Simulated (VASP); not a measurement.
# Ni (Fm-3m) in VASP: a series of runs, part 2 of 2

VASP 6.6.1. The steps go on from the part before.

### Step 5. Single point, PBE

Input file INCAR:

```
PREC = Accurate
ENCUT = 520
EDIFF = 1E-6
ISMEAR = 1
SIGMA = 0.2
LREAL = False
LASPH = True
NELM = 80
ALGO = Normal
ISIF = 2
LWAVE = False
LCHARG = False
GGA = PE
NBANDS = 11
```

Input file KPOINTS:

```
Automatic mesh
0
Gamma
  15 15 15
```

Input file POSCAR:

```
Ni
1.0
    0.0000000000      1.7572466680      1.7572466680
    1.7572466680      0.0000000000      1.7572466680
    1.7572466680      1.7572466680      0.0000000000
Ni
1
Direct
    0.0000000000      0.0000000000      0.0000000000
```

Potentials or basis: VASP PAW PBE potentials, release 64 (Ni).

Launch:

```bash
cat potpaw_PBE.64/Ni/POTCAR > POTCAR
mpirun -np 1 vasp_std > vasp.out
```

OUTCAR:

```text
PREC = Accurate
   ENCUT = 520
   EDIFF = 1E-6
   ISMEAR = 1
   LREAL = False
   LASPH = True
   NELM = 80
   ISIF = 2
   GGA = PE

 ion  position               nearest neighbor table
   1  0.000  0.000  0.000-

  LATTYP: Found a face centered cubic cell.
 ALAT       =     3.5144933360

  Lattice vectors:

 A1 = (   0.0000000000,   1.7572466680,   1.7572466680)
 A2 = (   1.7572466680,   0.0000000000,   1.7572466680)
 A3 = (   1.7572466680,   1.7572466680,   0.0000000000)

Analysis of symmetry for initial positions (statically):
=====================================================================
 Subroutine PRICEL returns:
 Original cell was already a primitive cell.

 Routine SETGRP: Setting up the symmetry group for a
 face centered cubic supercell.

 Subroutine GETGRP returns: Found 48 space group operations
 (whereof 48 operations were pure point group operations)
 out of a pool of 48 trial point group operations.

The static configuration has the point symmetry O_h .

Analysis of symmetry for dynamics (positions and initial velocities):
=====================================================================
 Subroutine PRICEL returns:
 Original cell was already a primitive cell.

 Routine SETGRP: Setting up the symmetry group for a
 face centered cubic supercell.

 Subroutine GETGRP returns: Found 48 space group operations
 (whereof 48 operations were pure point group operations)
 out of a pool of 48 trial point group operations.

The dynamic configuration has the point symmetry O_h .

 Subroutine INISYM returns: Found 48 space group operations
 (whereof 48 operations are pure point group operations),
 and found     1 'primitive' translations

----------------------------------------------------------------------------------------

                                     Primitive cell

  volume of cell :      10.8525

  direct lattice vectors                    reciprocal lattice vectors
     0.000000000  1.757246668  1.757246668    -0.284536035  0.284536035  0.284536035
     1.757246668  0.000000000  1.757246668     0.284536035 -0.284536035  0.284536035
     1.757246668  1.757246668  0.000000000     0.284536035  0.284536035 -0.284536035

  length of vectors
     2.485122070  2.485122070  2.485122070     0.492830870  0.492830870  0.492830870

  position of ions in fractional coordinates (direct lattice)
     0.000000000  0.000000000  0.000000000

  ion indices of the primitive-cell ions
   primitive index   ion index
                 1           1

----------------------------------------------------------------------------------------

 KPOINTS: Automatic mesh

Automatic generation of k-mesh.
 Grid dimensions read from file:
 generate k-points for:   15   15   15

 Generating k-lattice:

  Cartesian coordinates                     Fractional coordinates (reciprocal lattice)
    -0.018969069  0.018969069  0.018969069     0.066666667  0.000000000  0.000000000
     0.018969069 -0.018969069  0.018969069     0.000000000  0.066666667  0.000000000
     0.018969069  0.018969069 -0.018969069     0.000000000  0.000000000  0.066666667

  Length of vectors
     0.032855391  0.032855391  0.032855391

  Shift w.r.t. Gamma in fractional coordinates (k-lattice)
     0.000000000  0.000000000  0.000000000

 Subroutine IBZKPT returns following result:
 ===========================================

 Found    120 irreducible k-points:

 Following reciprocal coordinates:
            Coordinates               Weight
  0.000000  0.000000  0.000000      1.000000
  0.066667  0.000000  0.000000      8.000000
  0.133333  0.000000  0.000000      8.000000
  0.200000  0.000000  0.000000      8.000000
  0.266667  0.000000  0.000000      8.000000
  0.333333  0.000000  0.000000      8.000000
[... 16 lines left out ...]
  0.133333  0.133333  0.000000      6.000000
  0.200000  0.133333  0.000000     24.000000
 [... further k-points ...]
   k-points           NKPTS =    120   k-points in BZ     NKDIM =    120   number of bands    NBANDS=     11
   number of dos      NEDOS =    301   number of ions     NIONS =      1
   total plane-waves  NPLWV =   5832
   dimension x,y,z NGX =    18 NGY =   18 NGZ =   18
   dimension x,y,z NGXF=    36 NGYF=   36 NGZF=   36
   ions per type =               1
   NGX,Y,Z   is equivalent  to a cutoff of  12.04, 12.04, 12.04 a.u.
   NGXF,Y,Z  is equivalent  to a cutoff of  24.08, 24.08, 24.08 a.u.
 SYSTEM =  unknown system
   PREC   = accura    normal or accurate (medium, high low for compatibility)
   ISTART =      0    job   : 0-new  1-cont  2-samecut
   ICHARG =      2    charge: 1-file 2-atom 10-const
   ISPIN  =      1    spin polarized calculation?
   LNONCOLLINEAR =      F non collinear calculations
   LSORBIT =      F    spin-orbit coupling
   LASPH  =      T    aspherical Exc in radial PAW
   ENCUT  =  520.0 eV  38.22 Ry    6.18 a.u.   4.62  4.62  4.62*2*pi/ulx,y,z
   NELM   =     80;   NELMIN=  2; NELMDL= -5     # of ELM steps
   EDIFF  = 0.1E-05   stopping-criterion for ELM
   LREAL  =      F    real-space projection
   EDIFFG = 0.1E-04   stopping-criterion for IOM
   NSW    =      0    number of steps for IOM
   IBRION =     -1    ionic relax: 0-MD 1-quasi-New 2-CG
   NFREE  =      0    steps in history (QN), initial steepest desc. (CG)
   ISIF   =      2    stress and relaxation
   ISYM   =      2    0-nonsym 1-usesym 2-fastsym
   POTIM  = 0.5000    time-step for ionic-motion
   TEBEG  =    0.0;   TEEND  =   0.0 temperature during run
   PSTRESS=    0.0 pullay stress
   NELECT =      10.0000    total number of electrons
   NUPDOWN=      -1.0000    fix difference up-down
   EMIN   =  10.00;   EMAX   =-10.00  energy-range for DOS
   EFERMI =   0.00;   METHOD = LEGACY
   ISMEAR =     1;   SIGMA  =   0.20  broadening in eV -4-tet -1-fermi 0-gaus
   EFERMI_NEDOS =   21; number of points for ismear=-14 and -15
   IALGO  =     38    algorithm
   IMIX   =      4    mixing-type and parameters
     AMIX     =   0.40;   BMIX     =  1.00
     AMIX_MAG =   1.60;   BMIX_MAG =  1.00
  volume/ion in A,a.u.               =      10.85        73.24
  Fermi-wavevector in a.u.,A,eV,Ry     =   1.593060  3.010447 34.529407  2.537840
  Thomas-Fermi vector in A             =   2.691349
   LORBIT       =      0    0 simple, 1 ext, 2 COOP (PROOUT), +10 PAW based schemes
   GGA     = PE    functional components
   LHFCALC =     F    Hartree Fock is set to
   AEXX    =    0.0000 exact exchange contribution
   IVDW    =     0    specifies the selected vdW correction
   LEPSILON=     F    determine dielectric tensor
   LRPA    =     F    only Hartree local field effects (RPA)
 non-spin polarized calculation
 Methfessel and Paxton  Order N= 1 SIGMA  =   0.20
  energy-cutoff  :      520.00
  volume of cell :       10.85
 maximum number of plane-waves:       303
   NGX =  9   NGY =  9   NGZ =  9

 number of electron      10.0000013 magnetization

 Free energy of the ion-electron system (eV)
  ---------------------------------------------------
  ext. energy  EPLUGINS =         0.00000000
  ---------------------------------------------------
  free energy    TOTEN  =        -5.41895614 eV

  energy without entropy =       -5.40977965  energy(sigma->0) =       -5.41589731

 E-fermi :   9.2209     XC(G=0): -13.2684

 val. band max:        9.2089706096   @ k =   0.4667   0.0667   0.0000
 cond. band min:       9.2260562010   @ k =  -0.4000   0.4000   0.0000
 fundamental gap:      0.0170855913
 Fermi energy:         9.2208963896

 k-point     1 :       0.0000    0.0000    0.0000
  band No.  band energies     occupation
      1       0.3666      2.00000
      2       7.3701      2.00000
      3       7.3701      2.00000
      4       7.3701      2.00000
      5       8.4713      2.00000
      6       8.4713      2.00000
      7      33.0748      0.00000
      8      37.0287      0.00000
      9      37.0287      0.00000
     10      37.0287      0.00000
     11      40.0403      0.00000

 k-point     2 :       0.0667    0.0000    0.0000
  band No.  band energies     occupation
      1       0.5409      2.00000
      2       7.3224      2.00000
      3       7.4096      2.00000
      4       7.4096      2.00000
      5       8.4545      2.00000
      6       8.4545      2.00000
      7      32.5012      0.00000
      8      35.1072      0.00000
      9      36.6414      0.00000
     10      36.6414      0.00000
     11      40.6202      0.00000
[... 295 lines left out ...]
 k-point    24 :       0.2000    0.1333    0.0000
  band No.  band energies     occupation
      1       1.8734      2.00000
      2       6.8808      2.00000
      3       7.7193      2.00000
      4       7.7564      2.00000
      5       8.1228      2.00000
      6       8.6524      2.00044
      7      29.1696      0.00000
      8      31.7549      0.00000
      9      32.1365      0.00000
     10      34.4295      0.00000
     11      38.9836      0.00000

 [... further k-points ...]
[... 5 lines left out ...]
  --------------------------------------------------------------------------------------
  -------------------------------------------------------------------------------------
  Total       -0.0431501     -0.0431501     -0.0431501     -0.0000000      0.0000000     -0.0000000
  in kB       -6.3703637     -6.3703637     -6.3703637     -0.0000000      0.0000000     -0.0000000
  external PRESSURE =      -6.3703637 kB  Pullay stress =       0.0000000 kB

 VOLUME and BASIS-vectors are now :
 -----------------------------------------------------------------------------
  energy-cutoff  :      520.00
  volume of cell :       10.85
      direct lattice vectors                 reciprocal lattice vectors
     0.000000000  1.757246668  1.757246668    -0.284536035  0.284536035  0.284536035
     1.757246668  0.000000000  1.757246668     0.284536035 -0.284536035  0.284536035
     1.757246668  1.757246668  0.000000000     0.284536035  0.284536035 -0.284536035

 POSITION                                       TOTAL-FORCE (eV/Angst)
 -----------------------------------------------------------------------------------
      0.00000      0.00000      0.00000         0.000000      0.000000      0.000000
 -----------------------------------------------------------------------------------
    total drift:                                0.000000     -0.000000     -0.000000

  FREE ENERGIE OF THE ION-ELECTRON SYSTEM (eV)
  ---------------------------------------------------
  free  energy   TOTEN  =        -5.4189561439 eV

  energy  without entropy=       -5.4097796493  energy(sigma->0) =       -5.41589731
```

Wall time 17 s (1 thread of AMD EPYC 7R13, shared host); peak memory 0.13 GiB.

Results:

| Item | Value |
| --- | --- |
| Free energy | -5.4190 eV |
| Pressure | -0.6 GPa |
| Band gap on the k mesh | zero (band 5 reaches 9.38 eV, above the bottom of band 6 at 8.43 eV) |

Levels at points of the mesh, in eV from the Fermi level:
```tsv
k point	band 3	band 4	band 5	band 6	band 7	band 8
(0.00, 0.00, 0.00)	-1.85	-1.85	-0.75	-0.75	23.85	27.81
```

Caveat: the run has no spin polarisation. Spin polarisation is off, so any magnetic state and its effect on volume and gap are missing.

### Step 6. Summary

| smearing | gap on the mesh (eV) | pressure (GPa) |
| --- | --- | --- |
| methfessel-paxton 1 eV | none | -0.7 |
| methfessel-paxton 0.01 eV | none | -0.8 |
| methfessel-paxton 0.1 eV | none | -0.7 |
| methfessel-paxton 0.2 eV | none | -0.6 |

Alike in all rows: task single point; level PBE; potentials or basis VASP PAW PBE potentials, release 64 (Ni); no spin polarisation; cell as given; k mesh 15 × 15 × 15; cutoff (eV) 520.

Every run on the cell as given and a fine mesh finds a metal.

Caveats: the run has no spin polarisation.

Total energies depend on the potentials used, so only differences within one code and one set of settings carry meaning.
